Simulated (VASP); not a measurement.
# C (R-3m) in VASP: further runs, part 2 of 2

VASP 6.6.1. The steps go on from the part before.

## (4) Electric field gradients, PBE (equal xy, yz and zx shear strains of +2 %)

The input, INCAR:

```
SYSTEM = C
PREC = Accurate ; ENCUT = 520
EDIFF = 1E-8 ; ISMEAR = -1
SIGMA = 0.08 ; LREAL = .False.
LASPH = .True. ; NELM = 100
ALGO = Normal ; ISIF = 2
LWAVE = .False. ; LCHARG = .False.
GGA = PE ; LEFG = .True.
NBANDS = 11
```

The input, KPOINTS:

```
regular mesh
0
Gamma
  20 20 20
  0 0 0
```

The input, POSCAR:

```
C
1.0
    0.0356680000      1.8012340000      1.8012340000
    1.8012340000      0.0356680000      1.8012340000
    1.8012340000      1.8012340000      0.0356680000
C
2
Direct
    0.5000000000      0.5000000000      0.5000000000
    0.7500000000      0.7500000000      0.7500000000
```

Potentials or basis: VASP PAW PBE potentials, release 64 (C).

On the command line:

```sh
$ cat potpaw_PBE.64/C/POTCAR > POTCAR
$ mpirun -np 1 vasp_std > vasp.out
```

OUTCAR:

```text
SYSTEM = C
   PREC = Accurate
   ENCUT = 520
   EDIFF = 1E-8
   ISMEAR = -1
   LREAL = .False.
   LASPH = .True.
   NELM = 100
   ISIF = 2
   GGA = PE

 ion  position               nearest neighbor table
   1  0.500  0.500  0.500-   2 1.53   2 1.53   2 1.53   2 1.58
   2  0.750  0.750  0.750-   1 1.53   1 1.53   1 1.53   1 1.58

  LATTYP: Found a trigonal (rhomboedric) cell.
 ALAT       =     2.5475792533
 COS(alpha) =     0.5197000882

  Lattice vectors:

 A1 = (   0.0356680000,   1.8012340000,   1.8012340000)
 A2 = (   1.8012340000,   0.0356680000,   1.8012340000)
 A3 = (   1.8012340000,   1.8012340000,   0.0356680000)

Analysis of symmetry for initial positions (statically):
=====================================================================
 Subroutine PRICEL returns:
 Original cell was already a primitive cell.

 Routine SETGRP: Setting up the symmetry group for a
 trigonal (rhombohedral) supercell.

 Subroutine GETGRP returns: Found 12 space group operations
 (whereof  6 operations were pure point group operations)
 out of a pool of 12 trial point group operations.

The static configuration has the point symmetry C_3v.
 The point group associated with its full space group is D_3d.

Analysis of symmetry for dynamics (positions and initial velocities):
=====================================================================
 Subroutine PRICEL returns:
 Original cell was already a primitive cell.

 Routine SETGRP: Setting up the symmetry group for a
 trigonal (rhombohedral) supercell.

 Subroutine GETGRP returns: Found 12 space group operations
 (whereof  6 operations were pure point group operations)
[... 483 lines left out ...]
      3       6.6516      2.00000
      4       7.3330      2.00000
      5      17.4905      0.00000
      6      18.4526      0.00000
      7      18.6733      0.00000
      8      24.9990      0.00000
      9      30.6243      0.00000
     10      32.4423      0.00000
     11      34.3478      0.00000

 [... further k-points ...]

------------------------ aborting loop because EDIFF is reached ----------------------------------------

  FORCE on cell =-STRESS in cart. coord.  units (eV):
  Direction    XX          YY          ZZ          XY          YZ          ZX
  --------------------------------------------------------------------------------------
  -------------------------------------------------------------------------------------
  Total        0.2168600      0.2168600      0.2168600     -0.7884451     -0.7884451     -0.7884451
  in kB       30.6367880     30.6367880     30.6367880   -111.3871740   -111.3871740   -111.3871740
  external PRESSURE =      30.6367880 kB  Pullay stress =       0.0000000 kB

 VOLUME and BASIS-vectors are now :
 -----------------------------------------------------------------------------
  energy-cutoff  :      520.00
  volume of cell :       11.34
      direct lattice vectors                 reciprocal lattice vectors
     0.035668000  1.801234000  1.801234000    -0.285971728  0.280418879  0.280418879
     1.801234000  0.035668000  1.801234000     0.280418879 -0.285971728  0.280418879
     1.801234000  1.801234000  0.035668000     0.280418879  0.280418879 -0.285971728

 POSITION                                       TOTAL-FORCE (eV/Angst)
 -----------------------------------------------------------------------------------
      1.81907      1.81907      1.81907         0.034238      0.034238      0.034238
      2.72860      2.72860      2.72860        -0.034238     -0.034238     -0.034238
 -----------------------------------------------------------------------------------
    total drift:                                0.000000     -0.000000      0.000000

  FREE ENERGIE OF THE ION-ELECTRON SYSTEM (eV)
  ---------------------------------------------------
  free  energy   TOTEN  =       -18.1615365300 eV

  energy  without entropy=      -18.1615365300  energy(sigma->0) =      -18.16153653

 Electric field gradients (V/A^2)
---------------------------------------------------------------------
 ion       V_xx      V_yy      V_zz      V_xy      V_xz      V_yz
---------------------------------------------------------------------
   1      -0.000     0.000    -0.000     2.199     2.199     2.199
   2      -0.000     0.000    -0.000     2.199     2.199     2.199
---------------------------------------------------------------------

 Electric field gradients after diagonalization (V/A^2)
 (convention: |V_zz| > |V_xx| > |V_yy|)
----------------------------------------------------------------------
 ion       V_xx      V_yy      V_zz     asymmetry (V_yy - V_xx)/ V_zz
----------------------------------------------------------------------
   1      -2.199    -2.199     4.397       0.000
   2      -2.199    -2.199     4.397       0.000
----------------------------------------------------------------------

           NMR quadrupolar parameters

 Cq : quadrupolar parameter    Cq=e*Q*V_zz/h
 eta: asymmetry parameters     (V_yy - V_xx)/ V_zz
 Q  : nuclear electric quadrupole moment in mb (millibarn)
----------------------------------------------------------------------
 ion       Cq(MHz)       eta       Q (mb)
----------------------------------------------------------------------
   1       0.011       0.000       1.000
   2       0.011       0.000       1.000
----------------------------------------------------------------------
```

OSZICAR:

```text
N       E                     dE             d eps       ncg     rms          rms(c)
DAV:   1     0.917752978288E+00    0.91775E+00   -0.47791E+03 18098   0.698E+02
DAV:   2    -0.184391539434E+02   -0.19357E+02   -0.18783E+02 22636   0.127E+02
DAV:   3    -0.188040565810E+02   -0.36490E+00   -0.36404E+00 20178   0.132E+01
DAV:   4    -0.188046583912E+02   -0.60181E-03   -0.60180E-03 18402   0.671E-01
DAV:   5    -0.188046590810E+02   -0.68981E-06   -0.68979E-06 19733   0.214E-02    0.557E+00
DAV:   6    -0.183219109234E+02    0.48275E+00   -0.25315E-01 17593   0.355E+00    0.333E+00
DAV:   7    -0.181596579139E+02    0.16225E+00   -0.31019E-01 18678   0.398E+00    0.762E-01
DAV:   8    -0.181614751730E+02   -0.18173E-02   -0.87684E-03 18057   0.702E-01    0.432E-02
DAV:   9    -0.181615148950E+02   -0.39722E-04   -0.60851E-05 20941   0.633E-02    0.246E-02
DAV:  10    -0.181615364277E+02   -0.21533E-04   -0.15598E-05 18541   0.347E-02    0.543E-03
DAV:  11    -0.181615365369E+02   -0.10921E-06   -0.43313E-07 21165   0.601E-03    0.990E-04
DAV:  12    -0.181615365300E+02    0.68109E-08   -0.16510E-08 18547   0.117E-03
   1 F= -.18161537E+02 E0= -.18161537E+02  d E =-.156219E-10
```

stdout:

```text
POSCAR found type information on POSCAR C
 POSCAR found :  1 types and       2 ions
 scaLAPACK will be used
 LDA part: xc-table for (Slater+PW92), standard interpolation
 POSCAR, INCAR and KPOINTS ok, starting setup
 FFT: planning ... GRIDC
 FFT: planning ... GRID_SOFT
 FFT: planning ... GRID
 WAVECAR not read
 entering main loop
ion   1

ion   2
```

Wall time 66 s (1 thread of Intel Xeon Platinum 8488C (Sapphire Rapids), shared host); peak memory 0.18 GiB.

What came out:

```yaml
Free_energy: -18.1615 eV
Pressure: 3.1 GPa
Largest_force: 0.059 eV/Å
Band_gap_on_the_k_mesh: 4.09 eV (least direct gap 4.92 eV)
Largest_electric_field_gradient_by_atom: C +4.4 V/Å²
```

Forces in eV/Å, atoms in the order of the input:
```
C    0.034  0.034  0.034
C   -0.034 -0.034 -0.034
```

Electric field gradients, principal values (V/Å²):
| atom | least | middle | greatest (by size) |
| --- | --- | --- | --- |
| 1 C | -2.199 | -2.199 | 4.397 |
| 2 C | -2.199 | -2.199 | 4.397 |

Caveat: the cell differs from its parent crystal (equal xy, yz and zx shear strains of +2 %); the cell stands under pressure; without QUAD_EFG the Cq values of the log hold for a quadrupole moment of 1 mb, not for the nuclei. A k mesh can miss the band edges.

## (5) Electric field gradients, PBE (equal xy, yz and zx shear strains of -2 %)

The input, INCAR:

```
SYSTEM = C
ALGO = Normal
EDIFF = 1E-8
ENCUT = 520
GGA = PE
ISIF = 2
ISMEAR = -1
LASPH = .True.
LCHARG = .False.
LEFG = .True.
LREAL = .False.
LWAVE = .False.
NBANDS = 11
NELM = 80
PREC = Accurate
SIGMA = 0.08
```

The input, KPOINTS:

```
k-points
0
Gamma
  20 20 20
  0 0 0
```

The input, POSCAR:

```
C
1.0
   -0.0356680000      1.7655660000      1.7655660000
    1.7655660000     -0.0356680000      1.7655660000
    1.7655660000      1.7655660000     -0.0356680000
C
2
Direct
    0.5000000000      0.5000000000      0.5000000000
    0.7500000000      0.7500000000      0.7500000000
```

Potentials or basis: VASP PAW PBE potentials, release 64 (C).

On the command line:

```sh
$ cat potpaw_PBE.64/C/POTCAR > POTCAR
$ mpirun -np 1 vasp_std > vasp.out
```

OUTCAR:

```text
SYSTEM = C
   EDIFF = 1E-8
   ENCUT = 520
   GGA = PE
   ISIF = 2
   ISMEAR = -1
   LASPH = .True.
   LREAL = .False.
   NELM = 80
   PREC = Accurate

 ion  position               nearest neighbor table
   1  0.500  0.500  0.500-   2 1.51   2 1.55   2 1.55   2 1.55
   2  0.750  0.750  0.750-   1 1.51   1 1.55   1 1.55   1 1.55

  LATTYP: Found a trigonal (rhomboedric) cell.
 ALAT       =     2.4971421279
 COS(alpha) =     0.4797000918

  Lattice vectors:

 A1 = (  -0.0356680000,   1.7655660000,   1.7655660000)
 A2 = (   1.7655660000,  -0.0356680000,   1.7655660000)
[... 550 lines left out ...]
  free  energy   TOTEN  =       -18.1604334012 eV

  energy  without entropy=      -18.1604334012  energy(sigma->0) =      -18.16043340

 Electric field gradients (V/A^2)
---------------------------------------------------------------------
 ion       V_xx      V_yy      V_zz      V_xy      V_xz      V_yz
---------------------------------------------------------------------
   1      -0.000     0.000    -0.000    -2.253    -2.253    -2.253
   2      -0.000     0.000     0.000    -2.253    -2.253    -2.253
---------------------------------------------------------------------

 Electric field gradients after diagonalization (V/A^2)
 (convention: |V_zz| > |V_xx| > |V_yy|)
----------------------------------------------------------------------
 ion       V_xx      V_yy      V_zz     asymmetry (V_yy - V_xx)/ V_zz
----------------------------------------------------------------------
   1       2.253     2.253    -4.506       0.000
   2       2.253     2.253    -4.506       0.000
----------------------------------------------------------------------

           NMR quadrupolar parameters

 Cq : quadrupolar parameter    Cq=e*Q*V_zz/h
 eta: asymmetry parameters     (V_yy - V_xx)/ V_zz
 Q  : nuclear electric quadrupole moment in mb (millibarn)
----------------------------------------------------------------------
 ion       Cq(MHz)       eta       Q (mb)
----------------------------------------------------------------------
   1      -0.011       0.000       1.000
   2      -0.011       0.000       1.000
----------------------------------------------------------------------
```

It took 64 s on 1 thread of Intel Xeon Platinum 8488C (Sapphire Rapids), shared host; peak memory 0.18 GiB.

What came out:

```
Free energy                             : -18.1604 eV
Pressure                                : 3.1 GPa
Largest force                           : 0.167 eV/Å
Band gap on the k mesh                  : 4.10 eV (least direct gap 5.28 eV)
Largest electric field gradient by atom : C -4.5 V/Å²
```

Forces on the atoms (eV/Å):
```
C   -0.097 -0.097 -0.097
C    0.097  0.097  0.097
```

Stress tensor (GPa, compression positive):
```
 3.09 11.69 11.69
11.69  3.09 11.69
11.69 11.69  3.09
```

Electric field gradients, principal values (V/Å²):
```csv
atom,least,middle,greatest (by size)
1 C,2.253,2.253,-4.506
2 C,2.253,2.253,-4.506
```

Caveat: the cell differs from its parent crystal (equal xy, yz and zx shear strains of -2 %); the cell stands under pressure; without QUAD_EFG the Cq values of the log hold for a quadrupole moment of 1 mb, not for the nuclei. A k mesh can miss the band edges.

## (6) Electric field gradients, PBE (equal xy, yz and zx shear strains of +1 %)

The input, INCAR:

```
  PREC = Accurate
  ENCUT = 520
  EDIFF = 1E-8
  ISMEAR = -1
  SIGMA = 0.08
  LREAL = F
  LASPH = T
  NELM = 100
  ALGO = Normal
  ISIF = 2
  LWAVE = F
  LCHARG = F
  GGA = PE
  LEFG = T
  NBANDS = 11
```

The input, KPOINTS:

```
Automatic mesh
0
Gamma
  20 20 20
```

The input, POSCAR:

```
C
1.0
    0.0178340000      1.7923170000      1.7923170000
    1.7923170000      0.0178340000      1.7923170000
    1.7923170000      1.7923170000      0.0178340000
C
2
Direct
    0.5000000000      0.5000000000      0.5000000000
    0.7500000000      0.7500000000      0.7500000000
```

Potentials or basis: VASP PAW PBE potentials, release 64 (C).

On the command line:

```sh
$ cat potpaw_PBE.64/C/POTCAR > POTCAR
$ mpirun -np 1 vasp_std > vasp.out
```

OUTCAR:

```text
PREC = Accurate
   ENCUT = 520
   EDIFF = 1E-8
   ISMEAR = -1
   LREAL = F
   LASPH = T
   NELM = 100
   ISIF = 2
   GGA = PE

 ion  position               nearest neighbor table
   1  0.500  0.500  0.500-   2 1.54   2 1.54   2 1.54   2 1.56
   2  0.750  0.750  0.750-   1 1.54   1 1.54   1 1.54   1 1.56

  LATTYP: Found a trigonal (rhomboedric) cell.
 ALAT       =     2.5347817477
 COS(alpha) =     0.5099250056

  Lattice vectors:

 A1 = (   0.0178340000,   1.7923170000,   1.7923170000)
 A2 = (   1.7923170000,   0.0178340000,   1.7923170000)
 A3 = (   1.7923170000,   1.7923170000,   0.0178340000)

Analysis of symmetry for initial positions (statically):
=====================================================================
 Subroutine PRICEL returns:
 Original cell was already a primitive cell.

 Routine SETGRP: Setting up the symmetry group for a
 trigonal (rhombohedral) supercell.

[... 524 lines left out ...]
  energy-cutoff  :      520.00
  volume of cell :       11.34
      direct lattice vectors                 reciprocal lattice vectors
     0.017834000  1.792317000  1.792317000    -0.283167124  0.280377300  0.280377300
     1.792317000  0.017834000  1.792317000     0.280377300 -0.283167124  0.280377300
     1.792317000  1.792317000  0.017834000     0.280377300  0.280377300 -0.283167124

 POSITION                                       TOTAL-FORCE (eV/Angst)
 -----------------------------------------------------------------------------------
      1.80123      1.80123      1.80123         0.024395      0.024395      0.024395
      2.70185      2.70185      2.70185        -0.024395     -0.024395     -0.024395
 -----------------------------------------------------------------------------------
    total drift:                                0.000000     -0.000000      0.000000

  FREE ENERGIE OF THE ION-ELECTRON SYSTEM (eV)
  ---------------------------------------------------
  free  energy   TOTEN  =       -18.1792709263 eV

  energy  without entropy=      -18.1792709262  energy(sigma->0) =      -18.17927093

 Electric field gradients (V/A^2)
---------------------------------------------------------------------
 ion       V_xx      V_yy      V_zz      V_xy      V_xz      V_yz
---------------------------------------------------------------------
   1       0.000     0.000     0.000     1.106     1.106     1.106
   2      -0.000     0.000     0.000     1.106     1.106     1.106
---------------------------------------------------------------------

 Electric field gradients after diagonalization (V/A^2)
 (convention: |V_zz| > |V_xx| > |V_yy|)
----------------------------------------------------------------------
 ion       V_xx      V_yy      V_zz     asymmetry (V_yy - V_xx)/ V_zz
----------------------------------------------------------------------
   1      -1.106    -1.106     2.212       0.000
   2      -1.106    -1.106     2.212       0.000
----------------------------------------------------------------------

           NMR quadrupolar parameters

 Cq : quadrupolar parameter    Cq=e*Q*V_zz/h
 eta: asymmetry parameters     (V_yy - V_xx)/ V_zz
 Q  : nuclear electric quadrupole moment in mb (millibarn)
----------------------------------------------------------------------
 ion       Cq(MHz)       eta       Q (mb)
----------------------------------------------------------------------
   1       0.005       0.000       1.000
   2       0.005       0.000       1.000
----------------------------------------------------------------------
```

stdout:

```text
POSCAR found type information on POSCAR C
 POSCAR found :  1 types and       2 ions
 scaLAPACK will be used
 LDA part: xc-table for (Slater+PW92), standard interpolation
 POSCAR, INCAR and KPOINTS ok, starting setup
 FFT: planning ... GRIDC
 FFT: planning ... GRID_SOFT
 FFT: planning ... GRID
 WAVECAR not read
 entering main loop
ion   1

ion   2
```

It took 72 s on 1 thread of Intel Xeon Platinum 8488C (Sapphire Rapids), shared host; peak memory 0.18 GiB.

Results:

```yaml
Free_energy: -18.1793 eV
Pressure: 2.6 GPa
Largest_force: 0.042 eV/Å
Band_gap_on_the_k_mesh: 4.12 eV (least direct gap 5.27 eV)
Largest_electric_field_gradient_by_atom: C +2.2 V/Å²
```

Forces on the atoms (eV/Å):
```
C    0.024  0.024  0.024
C   -0.024 -0.024 -0.024
```

Stress tensor (GPa, compression positive):
```
 2.59 -5.63 -5.63
-5.63  2.59 -5.63
-5.63 -5.63  2.59
```

Electric field gradients, principal values (V/Å²):
```csv
atom,least,middle,greatest (by size)
1 C,-1.106,-1.106,2.212
2 C,-1.106,-1.106,2.212
```

Caveat: the cell differs from its parent crystal (equal xy, yz and zx shear strains of +1 %); without QUAD_EFG the Cq values of the log hold for a quadrupole moment of 1 mb, not for the nuclei. A k mesh can miss the band edges.

## (7) Overview

| cell | gap on the mesh (eV) | pressure (GPa) | largest force (eV/Å) |
| --- | --- | --- | --- |
| a = 2.485 Å, angles 62.0°, 2 atoms | 4.02 | 3.9 | 0.30 |
| a = 2.510 Å, angles 60.7°, 2 atoms | 4.12 | 2.6 | 0.07 |
| a = 2.548 Å, angles 58.7°, 2 atoms | 4.09 | 3.1 | 0.06 |
| a = 2.497 Å, angles 61.3°, 2 atoms | 4.10 | 3.1 | 0.17 |
| a = 2.535 Å, angles 59.3°, 2 atoms | 4.12 | 2.6 | 0.04 |

Alike in all rows: task electric field gradients; level PBE; potentials or basis VASP PAW PBE potentials, release 64 (C); no spin polarisation; k mesh 20 × 20 × 20; cutoff (eV) 520; smearing fermi-dirac 0.08 eV.

Caveats: the cell stands under pressure (at least some runs).

Absolute energies hang on the potentials; compare differences alone.
